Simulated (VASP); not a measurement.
**BiTe: single point with PBEsol**

Crystal: BiTe.

```xyz
2
Lattice="0.0000 3.0773 3.1972 3.3170 0.0000 3.1972 3.3170 3.0773 0.0000" Properties=species:S:1:pos:R:3 pbc="T T T"
Bi    0.0000    0.0000    0.0000
Te    3.3170    3.0773    3.1972
```

This cell differs from its parent crystal: strain +0.0375 x Voigt [1, -1, 0, 0, 0, 0].

* Program: VASP 6.6.1
* Task: single point
* Functional: PBEsol
* Potentials or basis: VASP PAW PBE potentials, release 64 (Bi_d, Te)
* Cutoff: 520 eV
* k mesh: 16 × 16 × 16
* Occupations: gaussian, width 0.15 eV
* Spin: no spin polarisation

The pressure is 0.6 GPa. The band gap on the k mesh is zero (an odd number of electrons rules out a gap without spin polarisation).

Stress tensor (GPa, compression positive):
```
-2.83  0.00  0.00
 0.00  4.38  0.00
 0.00  0.00  0.12
```

Levels at points of the mesh, in eV from the Fermi level:
```
           k point  band 8  band 9  band 10  band 11  band 12  band 13
(0.00, 0.00, 0.00)   -3.15   -2.60    -2.13     1.39     2.19     3.19
(0.50, 0.00, 0.00)   -2.08   -1.95    -1.46    -1.00    -0.73    -0.48
(0.50, 0.50, 0.00)   -5.94   -4.68    -3.68     2.08     2.87     4.75
(0.50, 0.00, 0.50)   -6.08   -4.49    -4.02     1.97     3.23     4.10
(0.00, 0.50, 0.50)   -5.80   -4.40    -3.87     2.13     3.42     4.44
```

It took 3.6 min on 1 thread of Intel(R) Xeon(R) 6975P-C (Granite Rapids) (shared host), peak memory 0.78 GiB.

Caveat: the cell differs from its parent crystal (strain +0.0375 x Voigt [1, -1, 0, 0, 0, 0]); the stress differs along the axes, from -3 to 4 GPa; the PAW data sets were made with another functional, which shifts forces and pressure a little; spin-orbit coupling is left out, which moves the levels of the heavy elements; an odd number of electrons without spin polarisation forces a metal; a magnetic or distorted state may lie lower.
